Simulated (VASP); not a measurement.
Input of a VASP 6.6.1 run:

INCAR

```
SYSTEM = Si
PREC = Accurate
ENCUT = 600
EDIFF = 1E-8
ISMEAR = -1
SIGMA = 0.1
LREAL = .False.
LASPH = .True.
NELM = 80
ALGO = Normal
ISIF = 3
LWAVE = .False.
LCHARG = .False.
GGA = PS
IBRION = 6
NFREE = 2
POTIM = 0.015
NSW = 1
```

KPOINTS

```
regular mesh
0
Gamma
  20 20 18
  0 0 0
```

POSCAR

```
Si
1.0
    2.5270000000      0.0000000000      0.0000000000
   -1.2635000000      2.1884462000      0.0000000000
    0.0000000000      0.0000000000      2.3730000000
Si
1
Direct
    0.0000000000      0.0000000000      0.0000000000
```

Potentials or basis: VASP PAW PBE potentials, release 64 (Si).

Command:

```bash
$ cat potpaw_PBE.64/Si/POTCAR > POTCAR
$ mpirun -np 1 vasp_std > vasp.out
```

Question: Estimate the Voigt bulk modulus.

Answer: 191 GPa.

Elastic tensor in Voigt notation (GPa, in the Cartesian axes of the cell as first typed):
```
321 140  80   0   0   0
140 321  80   0   0   0
 80  80 483   0   0   0
  0   0   0  83   0   0
  0   0   0   0  83   0
  0   0   0   0   0  91
```

On the elastic constants: the pressures along x, y and z are 17.4, 17.4 and 19.3 GPa, from the first "in kB" line of OUTCAR. With IBRION = 6, VASP's tables follow a convention in which the nine constants of the upper-left block (C11, C12, …, C33) lack the cell's pressure, while stability, moduli and sound speeds follow from the slopes of stress against strain, which include it. So each of those nine had the mean of the pressures along its two axes added, and the others, such as C44, are unchanged. For a stress that isn't hydrostatic this is approximate, and the constants may still be off by about 1.8 GPa. That makes C11 321 GPa in place of 304, and the Voigt bulk modulus 191 GPa in place of 173.

Caveat: the cell is under stress, which shifts elastic constants; the PAW data sets were made with another functional, which shifts forces and pressure a little.

Cost: the PBEsol elastic-constant run behind this took 15 min on one MPI rank of virtual AMD Turin. The host was shared, so the time is rough.
